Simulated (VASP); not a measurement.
# Ge in VASP: further runs, part 2 of 3

VASP 6.6.1.

## Step 4: Single point, r2SCAN

Input file POSCAR:

```
Ge
1.0
    0.0000000000      2.8857400000      5.1156650000
    2.6304970000      0.0000000000      5.1156650000
    2.6304970000      2.8857400000      0.0000000000
Ge
4
Direct
    0.7818670000      0.7818670000      0.2181330000
    0.2181330000      0.2181330000      0.7818670000
    0.2735100000      0.7264900000      0.2735100000
    0.7264900000      0.2735100000      0.7264900000
```

Input file INCAR.step1:

```
SYSTEM = Ge
PREC = Accurate
ENCUT = 520
ISMEAR = -1
SIGMA = 0.1
LREAL = .False.
LASPH = .True.
NELM = 60
NBANDS = 36
GGA = PE
ALGO = Normal
EDIFF = 1E-4
LWAVE = .True.
LCHARG = .False.
```

Input file INCAR.step2:

```
SYSTEM = Ge
PREC = Accurate
ENCUT = 520
EDIFF = 1E-6
ISMEAR = -1
SIGMA = 0.1
LREAL = .False.
LASPH = .True.
NELM = 60
ALGO = Normal
ISIF = 2
LWAVE = .False.
LCHARG = .False.
METAGGA = R2SCAN
LMIXTAU = .True.
NBANDS = 36
ISTART = 1
```

Input file KPOINTS:

```
Automatic mesh
0
Gamma
  6 6 6
  0 0 0
```

Potentials or basis: VASP PAW PBE potentials, release 64 (Ge_d).

Launch:

```sh
> cat potpaw_PBE.64/Ge_d/POTCAR > POTCAR
> cp INCAR.step1 INCAR
> mpirun -np 1 vasp_std > vasp.out
> cp INCAR.step2 INCAR
> mpirun -np 1 vasp_std > vasp.out
```

OUTCAR:

```text
SYSTEM = Ge
   PREC = Accurate
   ENCUT = 520
   EDIFF = 1E-6
   ISMEAR = -1
   LREAL = .False.
   LASPH = .True.
   NELM = 60
   ISIF = 2
   METAGGA = R2SCAN
   ISTART = 1

 ion  position               nearest neighbor table
   1  0.782  0.782  0.218-   2 2.71   2 2.71   3 2.73   4 2.73
   2  0.218  0.218  0.782-   1 2.71   1 2.71   3 2.73   4 2.73
   3  0.274  0.726  0.274-   4 2.61   4 2.64   4 2.64   2 2.73   1 2.73
   4  0.726  0.274  0.726-   3 2.61   3 2.64   3 2.64   2 2.73   1 2.73
[... 1136 lines left out ...]

  FORCE on cell =-STRESS in cart. coord.  units (eV):
  Direction    XX          YY          ZZ          XY          YZ          ZX
  --------------------------------------------------------------------------------------
  -------------------------------------------------------------------------------------
  Total       -0.6814445     -1.2300245     -1.3432675      0.0000000      0.0000000      0.0000000
  in kB      -14.0576908    -25.3744846    -27.7106042      0.0000000      0.0000000      0.0000000
  external PRESSURE =     -22.3809265 kB  Pullay stress =       0.0000000 kB

 VOLUME and BASIS-vectors are now :
 -----------------------------------------------------------------------------
  energy-cutoff  :      520.00
  volume of cell :       77.67
      direct lattice vectors                 reciprocal lattice vectors
     0.000000000  2.885740000  5.115665000    -0.190078149  0.173265783  0.097739004
     2.630497000  0.000000000  5.115665000     0.190078149 -0.173265783  0.097739004
     2.630497000  2.885740000  0.000000000     0.190078149  0.173265783 -0.097739004

 POSITION                                       TOTAL-FORCE (eV/Angst)
 -----------------------------------------------------------------------------------
      2.63050      2.88574      7.99954         0.000000      0.000000      0.048955
      2.63050      2.88574      2.23179         0.000000      0.000000     -0.048955
      2.63050      1.57856      5.11566         0.000000     -0.022400      0.000000
      2.63050      4.19292      5.11566         0.000000      0.022400      0.000000
 -----------------------------------------------------------------------------------
    total drift:                                0.000000      0.000000      0.000000

  FREE ENERGIE OF THE ION-ELECTRON SYSTEM (eV)
  ---------------------------------------------------
  free  energy   TOTEN  =       -54.0188562121 eV

  energy  without entropy=      -53.9705736783  energy(sigma->0) =      -53.99471495
```

OUTCAR.step1:

```text
SYSTEM = Ge
   PREC = Accurate
   ENCUT = 520
   ISMEAR = -1
   LREAL = .False.
   LASPH = .True.
   NELM = 60
[... 1165 lines left out ...]
      2.63050      2.88574      2.23179         0.000000      0.000000      0.046518
      2.63050      1.57856      5.11566         0.000000     -0.009621      0.000000
      2.63050      4.19292      5.11566         0.000000      0.009621      0.000000
 -----------------------------------------------------------------------------------
    total drift:                                0.000000      0.000000      0.000000

  FREE ENERGIE OF THE ION-ELECTRON SYSTEM (eV)
  ---------------------------------------------------
  free  energy   TOTEN  =       -17.1370840157 eV

  energy  without entropy=      -17.0845568979  energy(sigma->0) =      -17.11082046
```

Wall time 16 min (1 thread of Intel Xeon Platinum 8259CL at 2.50GHz (Skylake/Cascade Lake), shared host); peak memory 0.31 GiB.

Results:

```yaml
Free_energy: -54.0189 eV
Pressure: -2.2 GPa
Largest_force: 0.049 eV/Å
Band_gap_on_the_k_mesh: zero (bands 28 and 29 overlap by 3.49 eV)
```

Forces on the atoms (eV/Å):
```
Ge   0.000  0.000  0.049
Ge   0.000  0.000 -0.049
Ge   0.000 -0.022  0.000
Ge   0.000  0.022  0.000
```

Caveat: the PAW data sets were made with another functional, which shifts forces and pressure a little.

## Step 5: Single point, r2SCAN

Edit POSCAR of step 4 so:

```diff
@@ -8,3 +8,3 @@
 Direct
-    0.7818670000      0.7818670000      0.2181330000
+    0.7867539502      0.7867539502      0.2132460498
     0.2181330000      0.2181330000      0.7818670000
```

Input file INCAR.step1:

```
ALGO = Normal
EDIFF = 1E-4
ENCUT = 520
GGA = PE
ISMEAR = -1
LASPH = True
LCHARG = False
LREAL = False
LWAVE = True
NBANDS = 36
NELM = 100
PREC = Accurate
SIGMA = 0.1
```

Input file INCAR.step2:

```
ALGO = Normal
EDIFF = 1E-6
ENCUT = 520
ISIF = 2
ISMEAR = -1
ISTART = 1
LASPH = True
LCHARG = False
LMIXTAU = True
LREAL = False
LWAVE = False
METAGGA = R2SCAN
NBANDS = 36
NELM = 100
PREC = Accurate
SIGMA = 0.1
```

Input file KPOINTS:

```
k-points
0
Gamma
  6 6 6
```

Potentials or basis: VASP PAW PBE potentials, release 64 (Ge_d).

Launch:

```sh
> cat potpaw_PBE.64/Ge_d/POTCAR > POTCAR
> cp INCAR.step1 INCAR
> mpirun -np 1 vasp_std > vasp.out
> cp INCAR.step2 INCAR
> mpirun -np 1 vasp_std > vasp.out
```

OUTCAR:

```text
EDIFF = 1E-6
   ENCUT = 520
   ISIF = 2
   ISMEAR = -1
   ISTART = 1
   LASPH = True
   LREAL = False
   METAGGA = R2SCAN
   NELM = 100
   PREC = Accurate

 ion  position               nearest neighbor table
   1  0.787  0.787  0.213-   3 2.69   4 2.69   2 2.72   2 2.72
   2  0.218  0.218  0.782-   1 2.72   1 2.72   3 2.73   4 2.73
   3  0.274  0.726  0.274-   4 2.61   4 2.64   4 2.64   1 2.69   2 2.73
   4  0.726  0.274  0.726-   3 2.61   3 2.64   3 2.64   1 2.69   2 2.73

  LATTYP: Found a face centered orthorhombic cell.
 ALAT       =     5.2609940000
 B/A-ratio  =     1.0970322338
 C/A-ratio  =     1.9447522654

  Lattice vectors:

 A1 = (   0.0000000000,   2.8857400000,   5.1156650000)
 A2 = (   2.6304970000,   0.0000000000,   5.1156650000)
 A3 = (   2.6304970000,   2.8857400000,   0.0000000000)

Analysis of symmetry for initial positions (statically):
=====================================================================
 Subroutine PRICEL returns:
 Original cell was already a primitive cell.

 Routine SETGRP: Setting up the symmetry group for a
 face centered orthorhombic supercell.

 Subroutine GETGRP returns: Found  4 space group operations
 (whereof  4 operations were pure point group operations)
 out of a pool of  8 trial point group operations.

The static configuration has the point symmetry C_2v.

Analysis of symmetry for dynamics (positions and initial velocities):
=====================================================================
 Subroutine PRICEL returns:
 Original cell was already a primitive cell.

 Routine SETGRP: Setting up the symmetry group for a
 face centered orthorhombic supercell.

 Subroutine GETGRP returns: Found  4 space group operations
 (whereof  4 operations were pure point group operations)
 out of a pool of  8 trial point group operations.

The dynamic configuration has the point symmetry C_2v.

 Subroutine INISYM returns: Found  4 space group operations
 (whereof  4 operations are pure point group operations),
 and found     1 'primitive' translations

----------------------------------------------------------------------------------------

                                     Primitive cell

  volume of cell :      77.6653

  direct lattice vectors                    reciprocal lattice vectors
     0.000000000  2.885740000  5.115665000    -0.190078149  0.173265783  0.097739004
     2.630497000  0.000000000  5.115665000     0.190078149 -0.173265783  0.097739004
     2.630497000  2.885740000  0.000000000     0.190078149  0.173265783 -0.097739004

  length of vectors
     5.873459265  5.752351072  3.904741965     0.275142957  0.275142957  0.275142957

  position of ions in fractional coordinates (direct lattice)
     0.786753950  0.786753950  0.213246050
     0.218133000  0.218133000  0.781867000
     0.273510000  0.726490000  0.273510000
     0.726490000  0.273510000  0.726490000

  ion indices of the primitive-cell ions
   primitive index   ion index
                 1           1
                 2           2
                 3           3
                 4           4

----------------------------------------------------------------------------------------

 KPOINTS: k-points

Automatic generation of k-mesh.
 Grid dimensions read from file:
 generate k-points for:    6    6    6

 Generating k-lattice:

  Cartesian coordinates                     Fractional coordinates (reciprocal lattice)
    -0.031679691  0.028877630  0.016289834     0.166666667 -0.000000000 -0.000000000
     0.031679691 -0.028877630  0.016289834     0.000000000  0.166666667  0.000000000
     0.031679691  0.028877630 -0.016289834    -0.000000000  0.000000000  0.166666667

  Length of vectors
     0.045857160  0.045857160  0.045857160

  Shift w.r.t. Gamma in fractional coordinates (k-lattice)
     0.000000000  0.000000000  0.000000000

 Subroutine IBZKPT returns following result:
 ===========================================

 Found     46 irreducible k-points:

 Following reciprocal coordinates:
            Coordinates               Weight
  0.000000  0.000000  0.000000      1.000000
  0.166667  0.000000 -0.000000      8.000000
  0.333333  0.000000  0.000000      8.000000
  0.500000  0.000000  0.000000      4.000000
  0.166667  0.166667  0.000000      2.000000
  0.333333  0.166667  0.000000      8.000000
[... 16 lines left out ...]
 -0.166667  0.166667  0.166667      8.000000
  0.500000  0.333333  0.166667      4.000000
 [... further k-points ...]
   k-points           NKPTS =     46   k-points in BZ     NKDIM =     46   number of bands    NBANDS=     36
   number of dos      NEDOS =    301   number of ions     NIONS =      4
   total plane-waves  NPLWV =  69120
   dimension x,y,z NGX =    48 NGY =   48 NGZ =   30
   dimension x,y,z NGXF=    96 NGYF=   96 NGZF=   60
   ions per type =               4
   NGX,Y,Z   is equivalent  to a cutoff of  13.59, 13.87, 12.77 a.u.
   NGXF,Y,Z  is equivalent  to a cutoff of  27.17, 27.74, 25.55 a.u.
 SYSTEM =  unknown system
   PREC   = accura    normal or accurate (medium, high low for compatibility)
   ISTART =      1    job   : 0-new  1-cont  2-samecut
   ICHARG =      0    charge: 1-file 2-atom 10-const
   ISPIN  =      1    spin polarized calculation?
   LNONCOLLINEAR =      F non collinear calculations
   LSORBIT =      F    spin-orbit coupling
   LASPH  =      T    aspherical Exc in radial PAW
   ENCUT  =  520.0 eV  38.22 Ry    6.18 a.u.  10.92 10.70  7.26*2*pi/ulx,y,z
   NELM   =    100;   NELMIN=  2; NELMDL=  0     # of ELM steps
   EDIFF  = 0.1E-05   stopping-criterion for ELM
   LREAL  =      F    real-space projection
   EDIFFG = 0.1E-04   stopping-criterion for IOM
   NSW    =      0    number of steps for IOM
   IBRION =     -1    ionic relax: 0-MD 1-quasi-New 2-CG
   NFREE  =      0    steps in history (QN), initial steepest desc. (CG)
   ISIF   =      2    stress and relaxation
   ISYM   =      2    0-nonsym 1-usesym 2-fastsym
   POTIM  = 0.5000    time-step for ionic-motion
   TEBEG  =    0.0;   TEEND  =   0.0 temperature during run
   PSTRESS=    0.0 pullay stress
   NELECT =      56.0000    total number of electrons
   NUPDOWN=      -1.0000    fix difference up-down
   EMIN   =  10.00;   EMAX   =-10.00  energy-range for DOS
   EFERMI =   0.00;   METHOD = LEGACY
   ISMEAR =    -1;   SIGMA  =   0.10  broadening in eV -4-tet -1-fermi 0-gaus
   EFERMI_NEDOS =   21; number of points for ismear=-14 and -15
   IALGO  =     38    algorithm
   IMIX   =      4    mixing-type and parameters
     AMIX     =   0.40;   BMIX     =  1.00
     AMIX_MAG =   1.60;   BMIX_MAG =  1.00
  volume/ion in A,a.u.               =      19.42       131.03
  Fermi-wavevector in a.u.,A,eV,Ry     =   1.468008  2.774133 29.321208  2.155048
  Thomas-Fermi vector in A             =   2.583557
   LORBIT       =      0    0 simple, 1 ext, 2 COOP (PROOUT), +10 PAW based schemes
   METAGGA = R2SCAN    functional components
   LHFCALC =     F    Hartree Fock is set to
   AEXX    =    0.0000 exact exchange contribution
   IVDW    =     0    specifies the selected vdW correction
   LEPSILON=     F    determine dielectric tensor
   LRPA    =     F    only Hartree local field effects (RPA)
 non-spin polarized calculation
  energy-cutoff  :      520.00
  volume of cell :       77.67
 maximum number of plane-waves:      2116
 NGX is ok and might be reduce to    48

 number of electron      55.9999994 magnetization

 Free energy of the ion-electron system (eV)
  ---------------------------------------------------
  ext. energy  EPLUGINS =         0.00000000
  ---------------------------------------------------
  free energy    TOTEN  =       -54.01844734 eV

  energy without entropy =      -53.97138268  energy(sigma->0) =      -53.99491501

 E-fermi :   6.2336     XC(G=0): -12.0986

 val. band max:        6.1143700034   @ k =   0.3333   0.3333   0.0000
 cond. band min:       6.2615138113   @ k =  -0.3333   0.0000   0.1667
 fundamental gap:      0.1471438079
 Fermi energy:         6.2335986016

 k-point     1 :       0.0000    0.0000    0.0000
  band No.  band energies     occupation
      1     -19.3093      2.00000
      2     -19.2466      2.00000
      3     -19.2191      2.00000
      4     -19.2074      2.00000
      5     -19.1991      2.00000
      6     -19.1984      2.00000
[... 925 lines left out ...]
     35      12.8017      0.00000
     36      13.2835      0.00000

 [... further k-points ...]

------------------------ aborting loop because EDIFF is reached ----------------------------------------

  FORCE on cell =-STRESS in cart. coord.  units (eV):
  Direction    XX          YY          ZZ          XY          YZ          ZX
  --------------------------------------------------------------------------------------
  -------------------------------------------------------------------------------------
  Total       -0.7696304     -1.2212158     -1.0929168      0.0000000      0.0000000      0.0000000
  in kB      -15.8768996    -25.1927682    -22.5460552      0.0000000      0.0000000      0.0000000
  external PRESSURE =     -21.2052410 kB  Pullay stress =       0.0000000 kB

 VOLUME and BASIS-vectors are now :
 -----------------------------------------------------------------------------
  energy-cutoff  :      520.00
  volume of cell :       77.67
      direct lattice vectors                 reciprocal lattice vectors
     0.000000000  2.885740000  5.115665000    -0.190078149  0.173265783  0.097739004
     2.630497000  0.000000000  5.115665000     0.190078149 -0.173265783  0.097739004
     2.630497000  2.885740000  0.000000000     0.190078149  0.173265783 -0.097739004

 POSITION                                       TOTAL-FORCE (eV/Angst)
 -----------------------------------------------------------------------------------
      2.63050      2.88574      8.04954         0.000000      0.000000     -0.075129
      2.63050      2.88574      2.23179         0.000000      0.000000     -0.058056
      2.63050      1.57856      5.11566         0.000000      0.010402      0.066593
      2.63050      4.19292      5.11566         0.000000     -0.010402      0.066593
 -----------------------------------------------------------------------------------
    total drift:                               -0.000047     -0.000013      0.002888

  FREE ENERGIE OF THE ION-ELECTRON SYSTEM (eV)
  ---------------------------------------------------
  free  energy   TOTEN  =       -54.0184473361 eV

  energy  without entropy=      -53.9713826812  energy(sigma->0) =      -53.99491501
```

It took 14 min on 1 thread of Intel Xeon Platinum 8259CL at 2.50GHz (Skylake/Cascade Lake), shared host; peak memory 0.32 GiB.

Results:

| Quantity | Value |
| --- | --- |
| Free energy | -54.0184 eV |
| Pressure | -2.1 GPa |
| Largest force | 0.075 eV/Å |
| Band gap on the k mesh | zero (bands 28 and 29 overlap by 3.40 eV) |

Forces in eV/Å, atoms in the order of the input:
```
Ge   0.000  0.000 -0.075
Ge   0.000  0.000 -0.058
Ge   0.000  0.010  0.067
Ge   0.000 -0.010  0.067
```

Stress tensor (GPa, compression positive):
```
-1.59  0.00  0.00
 0.00 -2.52  0.00
 0.00  0.00 -2.25
```

Caveat: the PAW data sets were made with another functional, which shifts forces and pressure a little.

(Continued in part 3 of 3.)

The gap in the log of VASP goes by the Fermi energy; the results here count the filled bands.